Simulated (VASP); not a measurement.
# AlB2As3 (P-3m1) in VASP: a series of runs

AlB2As3 is run at these levels: PBE; tasks: single point, relaxation of cell and atoms.

All numbers are computed with VASP 6.6.1; they aren't measurements. Logs are shortened: lines on timing, memory, paths and dates and some standing lists are left out, and cuts for length are marked.

**1. The cell of the first run**

The structure is trigonal, space group P-3m1 (No. 164). The conventional cell has a = 3.328 Å, b = 3.328 Å, c = 9.262 Å, α = 90.00°, β = 90.00°, γ = 120.00°. Within 3.8 Å of Al (site symmetry -3m) lie 6 As at 2.85 Å and 6 Al at 3.33 Å and 6 B at 3.63 Å. B (site symmetry 3m) has 6 As at 2.15 to 2.47 Å within 2.8 Å. Within 2.9 Å of As (site symmetry 3m) lie 3 B at 2.15 Å and 3 Al at 2.85 Å. As (site symmetry -3m) has 6 B at 2.47 Å and 12 As at 3.17 to 3.33 Å within 3.4 Å.

The cell was generated, and may not be a known phase.

**2. Single point, PBE**

INCAR reads:

```
SYSTEM = AlB2As3
PREC = Accurate
ENCUT = 520
EDIFF = 1E-7
ISMEAR = 0
SIGMA = 0.1
LREAL = .FALSE.
LASPH = .TRUE.
NELM = 100
ALGO = Normal
ISIF = 2
LWAVE = .FALSE.
LCHARG = .FALSE.
GGA = PE
NBANDS = 21
```

KPOINTS reads:

```
regular mesh
0
G
  6 6 2
  0 0 0
```

POSCAR reads:

```
AlB2As3
1.0
    3.3278216486      0.0000000000      0.0000000000
   -1.6639108243      2.8819780869      0.0000000000
    0.0000000000      0.0000000000      9.2618697584
Al B As
1 2 3
Direct
    0.0000000000      0.0000000000      0.0000000000
    0.3333333333      0.6666666667      0.6670062874
    0.6666666667      0.3333333333      0.3329937126
    0.3333333333      0.6666666667      0.2279396135
    0.6666666667      0.3333333333      0.7720603865
    0.0000000000      0.0000000000      0.5000000000
```

Potentials or basis: VASP PAW PBE potentials, release 64 (Al, B, As).

Command:

```sh
$ cat potpaw_PBE.64/Al/POTCAR potpaw_PBE.64/B/POTCAR potpaw_PBE.64/As/POTCAR > POTCAR
$ mpirun -np 1 vasp_std > vasp.out
```

OUTCAR:

```text
SYSTEM = AlB2As3
   PREC = Accurate
   ENCUT = 520
   EDIFF = 1E-7
   ISMEAR = 0
   LREAL = .FALSE.
   LASPH = .TRUE.
   NELM = 100
   ISIF = 2
   GGA = PE

 ion  position               nearest neighbor table
   1  0.000  0.000  0.000-   4 2.85   5 2.85   4 2.85   5 2.85   5 2.85   4 2.85
   2  0.333  0.667  0.667-   5 2.15   5 2.15   5 2.15   6 2.47   6 2.47   6 2.47
   3  0.667  0.333  0.333-   4 2.15   4 2.15   4 2.15   6 2.47   6 2.47   6 2.47
   4  0.333  0.667  0.228-   3 2.15   3 2.15   3 2.15   1 2.85   1 2.85   1 2.85
   5  0.667  0.333  0.772-   2 2.15   2 2.15   2 2.15   1 2.85   1 2.85   1 2.85
   6  0.000  0.000  0.500-   2 2.47   3 2.47   2 2.47   3 2.47   3 2.47   2 2.47

  LATTYP: Found a hexagonal cell.
 ALAT       =     3.3278216486
 C/A-ratio  =     2.7831629025

  Lattice vectors:

 A1 = (   3.3278216486,   0.0000000000,   0.0000000000)
 A2 = (  -1.6639108243,   2.8819780869,   0.0000000000)
 A3 = (   0.0000000000,   0.0000000000,   9.2618697584)

Analysis of symmetry for initial positions (statically):
=====================================================================
 Subroutine PRICEL returns:
 Original cell was already a primitive cell.

 Routine SETGRP: Setting up the symmetry group for a
 hexagonal supercell.

 Subroutine GETGRP returns: Found 12 space group operations
 (whereof 12 operations were pure point group operations)
 out of a pool of 24 trial point group operations.

The static configuration has the point symmetry D_3d.

Analysis of symmetry for dynamics (positions and initial velocities):
=====================================================================
 Subroutine PRICEL returns:
 Original cell was already a primitive cell.

 Routine SETGRP: Setting up the symmetry group for a
 hexagonal supercell.

 Subroutine GETGRP returns: Found 12 space group operations
 (whereof 12 operations were pure point group operations)
 out of a pool of 24 trial point group operations.

The dynamic configuration has the point symmetry D_3d.

 Subroutine INISYM returns: Found 12 space group operations
 (whereof 12 operations are pure point group operations),
 and found     1 'primitive' translations

----------------------------------------------------------------------------------------

                                     Primitive cell

  volume of cell :      88.8279

  direct lattice vectors                    reciprocal lattice vectors
     3.327821649  0.000000000  0.000000000     0.300496873  0.173491951  0.000000000
    -1.663910824  2.881978087  0.000000000     0.000000000  0.346983901  0.000000000
     0.000000000  0.000000000  9.261869758     0.000000000  0.000000000  0.107969560

  length of vectors
     3.327821649  3.327821649  9.261869758     0.346983901  0.346983901  0.107969560

  position of ions in fractional coordinates (direct lattice)
     0.000000000  0.000000000  0.000000000
     0.333333333  0.666666667  0.667006287
     0.666666667  0.333333333  0.332993713
     0.333333333  0.666666667  0.227939613
     0.666666667  0.333333333  0.772060387
     0.000000000  0.000000000  0.500000000

  ion indices of the primitive-cell ions
   primitive index   ion index
                 1           1
                 2           2
                 3           3
                 4           4
                 5           5
                 6           6

----------------------------------------------------------------------------------------

 KPOINTS: regular mesh

Automatic generation of k-mesh.
 Grid dimensions read from file:
 generate k-points for:    6    6    2

 Generating k-lattice:

  Cartesian coordinates                     Fractional coordinates (reciprocal lattice)
     0.050082812  0.028915325  0.000000000     0.166666667  0.000000000  0.000000000
     0.000000000  0.057830650  0.000000000     0.000000000  0.166666667  0.000000000
     0.000000000  0.000000000  0.053984780     0.000000000  0.000000000  0.500000000

  Length of vectors
     0.057830650  0.057830650  0.053984780

  Shift w.r.t. Gamma in fractional coordinates (k-lattice)
     0.000000000  0.000000000  0.000000000

 Subroutine IBZKPT returns following result:
 ===========================================

 Found     14 irreducible k-points:

 Following reciprocal coordinates:
            Coordinates               Weight
  0.000000  0.000000  0.000000      1.000000
  0.166667  0.000000  0.000000      6.000000
  0.333333  0.000000  0.000000      6.000000
  0.500000  0.000000  0.000000      3.000000
  0.166667  0.166667  0.000000      6.000000
  0.333333  0.166667  0.000000     12.000000
  0.333333  0.333333  0.000000      2.000000
  0.000000  0.000000  0.500000      1.000000
  0.166667  0.000000  0.500000      6.000000
  0.333333  0.000000  0.500000      6.000000
  0.500000  0.000000  0.500000      3.000000
  0.166667  0.166667  0.500000      6.000000
  0.333333  0.166667  0.500000     12.000000
  0.333333  0.333333  0.500000      2.000000
   k-points           NKPTS =     14   k-points in BZ     NKDIM =     14   number of bands    NBANDS=     21
   number of dos      NEDOS =    301   number of ions     NIONS =      6
   total plane-waves  NPLWV =  54880
   dimension x,y,z NGX =    28 NGY =   28 NGZ =   70
   dimension x,y,z NGXF=    56 NGYF=   56 NGZF=  140
   ions per type =               1   2   3
   NGX,Y,Z   is equivalent  to a cutoff of  13.99, 13.99, 12.56 a.u.
   NGXF,Y,Z  is equivalent  to a cutoff of  27.98, 27.98, 25.13 a.u.
 SYSTEM =  AlB2As3
   PREC   = accura    normal or accurate (medium, high low for compatibility)
   ISTART =      0    job   : 0-new  1-cont  2-samecut
   ICHARG =      2    charge: 1-file 2-atom 10-const
   ISPIN  =      1    spin polarized calculation?
   LNONCOLLINEAR =      F non collinear calculations
   LSORBIT =      F    spin-orbit coupling
   LASPH  =      T    aspherical Exc in radial PAW
   ENCUT  =  520.0 eV  38.22 Ry    6.18 a.u.   6.19  6.19 17.22*2*pi/ulx,y,z
   NELM   =    100;   NELMIN=  2; NELMDL= -5     # of ELM steps
   EDIFF  = 0.1E-06   stopping-criterion for ELM
   LREAL  =      F    real-space projection
   EDIFFG = 0.1E-05   stopping-criterion for IOM
   NSW    =      0    number of steps for IOM
   IBRION =     -1    ionic relax: 0-MD 1-quasi-New 2-CG
   NFREE  =      0    steps in history (QN), initial steepest desc. (CG)
   ISIF   =      2    stress and relaxation
   ISYM   =      2    0-nonsym 1-usesym 2-fastsym
   POTIM  = 0.5000    time-step for ionic-motion
   TEBEG  =    0.0;   TEEND  =   0.0 temperature during run
   PSTRESS=    0.0 pullay stress
   NELECT =      24.0000    total number of electrons
   NUPDOWN=      -1.0000    fix difference up-down
   EMIN   =  10.00;   EMAX   =-10.00  energy-range for DOS
   EFERMI =   0.00;   METHOD = LEGACY
   ISMEAR =     0;   SIGMA  =   0.10  broadening in eV -4-tet -1-fermi 0-gaus
   EFERMI_NEDOS =   21; number of points for ismear=-14 and -15
   IALGO  =     38    algorithm
   IMIX   =      4    mixing-type and parameters
     AMIX     =   0.40;   BMIX     =  1.00
     AMIX_MAG =   1.60;   BMIX_MAG =  1.00
  volume/ion in A,a.u.               =      14.80        99.91
  Fermi-wavevector in a.u.,A,eV,Ry     =   1.058349  1.999989 15.239913  1.120102
  Thomas-Fermi vector in A             =   2.193655
   LORBIT       =      0    0 simple, 1 ext, 2 COOP (PROOUT), +10 PAW based schemes
   GGA     = PE    functional components
   LHFCALC =     F    Hartree Fock is set to
   AEXX    =    0.0000 exact exchange contribution
   IVDW    =     0    specifies the selected vdW correction
   LEPSILON=     F    determine dielectric tensor
   LRPA    =     F    only Hartree local field effects (RPA)
 non-spin polarized calculation
 Gauss-broadening in eV      SIGMA  =   0.10
  energy-cutoff  :      520.00
  volume of cell :       88.83
 maximum number of plane-waves:      2420
 NGX is ok and might be reduce to    28

 number of electron      23.9999999 magnetization

 Free energy of the ion-electron system (eV)
  ---------------------------------------------------
  ext. energy  EPLUGINS =         0.00000000
  ---------------------------------------------------
  free energy    TOTEN  =       -28.20039783 eV

  energy without entropy =      -28.19164062  energy(sigma->0) =      -28.19601922

 E-fermi :   6.5969     XC(G=0): -10.7593

 val. band max:        6.5662716770   @ k =   0.3333   0.1667   0.5000
 cond. band min:       6.7936600961   @ k =   0.3333   0.3333   0.0000
 fundamental gap:      0.2273884191
 Fermi energy:         6.5968989173

 k-point     1 :       0.0000    0.0000    0.0000
  band No.  band energies     occupation
      1      -8.4851      2.00000
      2      -7.4469      2.00000
      3      -5.4498      2.00000
      4      -0.4139      2.00000
      5      -0.3695      2.00000
      6       6.0442      2.00000
[... 13 lines left out ...]
     20      11.8233      0.00000
     21      12.8049      0.00000

 k-point     2 :       0.1667    0.0000    0.0000
  band No.  band energies     occupation
      1      -8.0411      2.00000
      2      -7.0181      2.00000
      3      -5.0405      2.00000
      4      -0.0255      2.00000
      5       0.0320      2.00000
      6       3.4167      2.00000
[... 13 lines left out ...]
     20      12.8710      0.00000
     21      13.0448      0.00000

 k-point     3 :       0.3333    0.0000    0.0000
  band No.  band energies     occupation
      1      -6.7478      2.00000
      2      -5.8069      2.00000
      3      -4.0378      2.00000
      4      -0.5614      2.00000
      5       0.3890      2.00000
      6       1.1739      2.00000
[... 13 lines left out ...]
     20      12.4445      0.00000
     21      13.0497      0.00000

 k-point     4 :       0.5000    0.0000    0.0000
  band No.  band energies     occupation
      1      -5.0856      2.00000
      2      -4.9170      2.00000
      3      -4.0327      2.00000
      4      -1.9634      2.00000
      5      -0.7481      2.00000
      6       0.1357      2.00000
[... 13 lines left out ...]
     20      12.6856      0.00000
     21      13.1079      0.00000

 k-point     5 :       0.1667    0.1667    0.0000
  band No.  band energies     occupation
      1      -7.1695      2.00000
      2      -6.1900      2.00000
      3      -4.3035      2.00000
      4       0.4902      2.00000
      5       0.4984      2.00000
      6       1.8339      2.00000
[... 13 lines left out ...]
     20      12.7060      0.00000
     21      12.8822      0.00000

 k-point     6 :       0.3333    0.1667    0.0000
  band No.  band energies     occupation
      1      -5.5510      2.00000
      2      -4.8212      2.00000
      3      -3.6548      2.00000
      4      -1.2929      2.00000
      5      -0.4773      2.00000
      6       0.4715      2.00000
[... 13 lines left out ...]
     20      13.9286      0.00000
     21      14.0036      0.00000

 k-point     7 :       0.3333    0.3333    0.0000
  band No.  band energies     occupation
      1      -4.1886      2.00000
      2      -4.1886      2.00000
      3      -3.8849      2.00000
      4      -1.3444      2.00000
      5      -1.3444      2.00000
      6       0.2038      2.00000
[... 13 lines left out ...]
     20      13.5363      0.00000
     21      13.6605      0.00000
[... 51 lines left out ...]
      1      -6.6864      2.00000
      2      -5.9630      2.00000
      3      -3.8270      2.00000
      4      -0.4593      2.00000
      5      -0.0231      2.00000
      6       0.5020      2.00000
[... 13 lines left out ...]
     20      12.9748      0.00000
     21      13.4242      0.00000

 k-point    11 :       0.5000    0.0000    0.5000
  band No.  band energies     occupation
      1      -5.1013      2.00000
      2      -4.8583      2.00000
      3      -4.1032      2.00000
      4      -2.1065      2.00000
      5      -0.3712      2.00000
      6       0.5159      2.00000
[... 13 lines left out ...]
     20      12.0503      0.00000
     21      14.0517      0.00000

 k-point    12 :       0.1667    0.1667    0.5000
  band No.  band energies     occupation
      1      -7.1058      2.00000
      2      -6.3560      2.00000
      3      -4.0405      2.00000
      4      -0.6432      2.00000
      5       1.3224      2.00000
      6       1.5902      2.00000
[... 13 lines left out ...]
     20      12.8800      0.00000
     21      13.1366      0.00000

 k-point    13 :       0.3333    0.1667    0.5000
  band No.  band energies     occupation
      1      -5.4991      2.00000
      2      -4.9300      2.00000
      3      -3.5928      2.00000
      4      -1.3084      2.00000
      5      -0.3618      2.00000
      6       0.7754      2.00000
[... 13 lines left out ...]
     20      12.4813      0.00000
     21      13.2938      0.00000

 k-point    14 :       0.3333    0.3333    0.5000
  band No.  band energies     occupation
      1      -4.1853      2.00000
      2      -4.1853      2.00000
      3      -3.8813      2.00000
      4      -1.3885      2.00000
      5      -1.3885      2.00000
      6      -0.0091      2.00000
[... 13 lines left out ...]
     20      14.7906      0.00000
     21      14.7906      0.00000

------------------------ aborting loop because EDIFF is reached ----------------------------------------

  FORCE on cell =-STRESS in cart. coord.  units (eV):
  Direction    XX          YY          ZZ          XY          YZ          ZX
  --------------------------------------------------------------------------------------
  -------------------------------------------------------------------------------------
  Total        0.0387683      0.0387683      0.2752687      0.0000000      0.0000000     -0.0000000
  in kB        0.6992590      0.6992590      4.9649866      0.0000000      0.0000000     -0.0000000
  external PRESSURE =       2.1211682 kB  Pullay stress =       0.0000000 kB

 VOLUME and BASIS-vectors are now :
 -----------------------------------------------------------------------------
  energy-cutoff  :      520.00
  volume of cell :       88.83
      direct lattice vectors                 reciprocal lattice vectors
     3.327821649  0.000000000  0.000000000     0.300496873  0.173491951  0.000000000
    -1.663910824  2.881978087  0.000000000     0.000000000  0.346983901  0.000000000
     0.000000000  0.000000000  9.261869758     0.000000000  0.000000000  0.107969560

 POSITION                                       TOTAL-FORCE (eV/Angst)
 -----------------------------------------------------------------------------------
      0.00000      0.00000      0.00000        -0.000000      0.000000      0.000000
     -0.00000      1.92132      6.17773         0.000000     -0.000000     -0.028047
      1.66391      0.96066      3.08414        -0.000000      0.000000      0.028047
     -0.00000      1.92132      2.11115         0.000000      0.000000     -0.065959
      1.66391      0.96066      7.15072        -0.000000     -0.000000      0.065959
      0.00000      0.00000      4.63093        -0.000000      0.000000      0.000000
 -----------------------------------------------------------------------------------
    total drift:                                0.000000     -0.000000     -0.000000

  FREE ENERGIE OF THE ION-ELECTRON SYSTEM (eV)
  ---------------------------------------------------
  free  energy   TOTEN  =       -28.2003978287 eV

  energy  without entropy=      -28.1916406203  energy(sigma->0) =      -28.19601922
```

It took 72 s on 1 thread of AMD EPYC, shared host; peak memory 0.19 GiB.

Results:

* Free energy: -28.2004 eV
* Pressure: 0.2 GPa
* Largest force: 0.066 eV/Å
* Band gap on the k mesh: zero (bands 12 and 13 overlap by 2.75 eV)

Forces on the atoms (eV/Å):
```
Al   0.000  0.000  0.000
B    0.000  0.000 -0.028
B    0.000  0.000  0.028
As   0.000  0.000 -0.066
As   0.000  0.000  0.066
As   0.000  0.000  0.000
```

Caveat: the k points lie up to 0.36 Å⁻¹ apart, too coarse for converged energies and pressures of a metal.

**3. Single point, PBE**

This run uses another cell than the first one, of 17.49 Å³/atom.

INCAR reads:

```
SYSTEM = AlB2As3
ALGO = Normal
EDIFF = 1E-7
ENCUT = 520
GGA = PE
ISIF = 2
ISMEAR = 0
LASPH = .TRUE.
LCHARG = .TRUE.
LELF = .TRUE.
LREAL = .FALSE.
LVHAR = .TRUE.
LWAVE = .FALSE.
NBANDS = 21
NELM = 80
PREC = Accurate
SIGMA = 0.1
```

KPOINTS reads:

```
k-points
0
G
  6 6 2
  0 0 0
```

POSCAR reads:

```
AlB2As3
1.0
    3.6625378400      0.0000000000      0.0000000000
   -1.8312689200      3.1718508100      0.0000000000
    0.0000000000      0.0000000000      9.0349815600
Al B As
1 2 3
Direct
    0.0000000000      0.0000000000      0.0000000000
    0.3333333300      0.6666666700      0.6686666600
    0.6666666700      0.3333333300      0.3313333400
    0.3333333300      0.6666666700      0.1657571800
    0.6666666700      0.3333333300      0.8342428200
    0.0000000000      0.0000000000      0.5000000000
```

Potentials or basis: VASP PAW PBE potentials, release 64 (Al, B, As).

Command:

```sh
$ cat potpaw_PBE.64/Al/POTCAR potpaw_PBE.64/B/POTCAR potpaw_PBE.64/As/POTCAR > POTCAR
$ mpirun -np 1 vasp_std > vasp.out
```

It took 75 s on 1 thread of AMD EPYC, shared host; peak memory 0.19 GiB.

Results (log left out):

* Free energy: -25.9721 eV
* Pressure: -11.4 GPa
* Largest force: 1.879 eV/Å
* Band gap on the k mesh: zero (bands 12 and 13 overlap by 1.63 eV)

Forces on the atoms (eV/Å):
```
Al   0.000  0.000  0.000
B    0.000  0.000  0.002
B    0.000  0.000 -0.002
As   0.000  0.000  1.879
As   0.000  0.000 -1.879
As   0.000  0.000  0.000
```

Stress tensor (GPa, compression positive):
```
-11.21   0.00   0.00
  0.00 -11.21   0.00
  0.00   0.00 -11.85
```

Levels at points of the mesh, in eV from the Fermi level:
| k point | band 8 | band 9 | band 10 | band 11 | band 12 | band 13 | band 14 | band 15 | band 16 | band 17 |
| --- | --- | --- | --- | --- | --- | --- | --- | --- | --- | --- |
| (0.00, 0.00, 0.00) | -0.04 | 0.08 | 0.08 | 0.17 | 0.60 | 0.60 | 2.17 | 2.17 | 2.64 | 2.76 |
| (0.50, 0.00, 0.00) | -2.59 | -2.53 | -2.04 | -1.77 | -1.15 | -0.70 | 0.59 | 0.68 | 3.17 | 3.64 |
| (0.00, 0.00, 0.50) | -0.14 | 0.19 | 0.19 | 0.57 | 0.57 | 1.84 | 1.87 | 1.87 | 2.14 | 2.90 |
| (0.50, 0.00, 0.50) | -3.88 | -2.16 | -2.09 | -1.22 | -0.95 | 0.47 | 0.50 | 1.77 | 1.79 | 2.60 |

Caveat: the cell stands under tension; forces of over 1 eV/Å act on the atoms, so gaps and moduli don't describe the material at rest.

(Continued in part 2 of 2.)

The gap in the log of VASP goes by the Fermi energy; the results here count the filled bands.